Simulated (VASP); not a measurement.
Crystal: Cr.

```xyz
1
Lattice="-1.4150 1.4150 1.4150 1.4150 -1.4150 1.4150 1.4150 1.4150 -1.4150" Properties=species:S:1:pos:R:3 pbc="T T T"
Cr    0.0000    0.0000    0.0000
```

Base run:

```yaml
Program: VASP 6.6.1
Functional: r2SCAN
Potentials_or_basis: VASP PAW PBE potentials, release 64 (Cr_pv)
Cutoff: 550 eV
k_mesh: 15 × 15 × 15
Occupations: fermi-dirac, width 0.1 eV
Spin: no spin polarisation
```

Its results: band gap on the k mesh zero (bands 6 and 7 overlap by 3.41 eV); pressure 0.6 GPa.

**Question.** The run is repeated on the same cell with these changes: k mesh from 15 × 15 × 15 to 4 × 4 × 4. What comes out?

**Answer.** Band gap on the k mesh zero (bands 6 and 7 overlap by 3.58 eV); pressure -1.1 GPa.

Caveats: some runs use coarse meshes; the PAW data sets were made with another functional, which shifts forces and pressure a little; the run has no spin polarisation.

Cost: of two timed runs behind this (r2SCAN single point), the shorter took 23 s of wall time and the longer 2.8 min, on one MPI rank of Intel Xeon 8259CL. Launch command: `mpirun -np 1 vasp_std > vasp.out`. The hosts were shared with other jobs.
